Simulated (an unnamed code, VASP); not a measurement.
## La: VASP beside the unnamed code

```xyz
1
Lattice="0.0000 2.6465 2.6465 2.6465 0.0000 2.6465 2.6465 2.6465 0.0000" Properties=species:S:1:pos:R:3 pbc="T T T"
La    0.0000    0.0000    0.0000
```

Alike in both runs: task single point; functional PBE; k mesh 14 × 14 × 14; occupations gaussian, width 0.05 eV; no spin polarisation.

```csv
,VASP,unnamed code
version,VASP 6.6.1,unnamed code
potentials or method,"VASP PAW PBE potentials, release 64 (La)","scalar-relativistic, plane waves, PAW"
plane-wave cutoff (eV),500,600
valence electrons in the cell,11,11
```

```csv
,VASP,unnamed code,unnamed code less VASP
gap on the k mesh at the Fermi level (eV),none,none,-
pressure (GPa),0.1,0.0,-0.06
```

A gap of «none» marks a metal or a gap that the smearing closes.

Neither program's run includes spin-orbit coupling.
